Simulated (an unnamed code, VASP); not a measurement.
## One calculation of Ag, two programs

```xyz
2
Lattice="2.6377 0.0000 0.0000 -1.3188 2.2843 0.0000 0.0000 0.0000 4.3155" Properties=species:S:1:pos:R:3 pbc="T T T"
Ag    0.0000    1.5229    1.0789
Ag    1.3188    0.7614    3.2366
```

Change from the starting cell: strain -0.080 along x and y, -0.080 along z, atoms carried along.

Alike in both runs: task single point; functional PBEsol; k mesh 24 × 24 × 14; occupations gaussian, width 0.15 eV; no spin polarisation.

|  | VASP | unnamed code |
| --- | --- | --- |
| version | VASP 6.6.1 | unnamed code |
| potentials or method | VASP PAW PBE potentials, release 64 (Ag) | scalar-relativistic, plane waves, PAW |
| plane-wave cutoff (eV) | 520 | 420 |
| valence electrons in the cell | 22 | 38 |

```csv
,VASP,unnamed code,unnamed code less VASP
gap on the k mesh at the Fermi level (eV),none,none,-
pressure (GPa),58.7,59.3,+0.66
"traceless stress, the component that is largest in VASP (GPa)",0.37,0.36,-0.004
```

VASP's potentials were made for PBE, not for PBEsol. A gap of «none» marks a metal or a gap that the smearing closes. Both programs put the cell under a high pressure, so it lies far from rest at this level. The functional is the same, so the differences come from potentials, cutoffs and numerics. VASP's potentials hold 22 valence electrons a cell and the unnamed code's 38, so a difference there can come from the potentials and not from the codes.

How long it took:

- unnamed code: 5.9 s of wall time on 2 threads of an Arm Neoverse V1, started by `dft run input.yaml --threads 2 --pin off --max-ram 5120MiB --backend cpu --events-out ev --progress --plain --runs-dir out`.

Each run was timed once on a host shared with other jobs, which can slow it. A time includes anything else that the run computed. The unnamed code was a development build. These times show the scale of the cost.
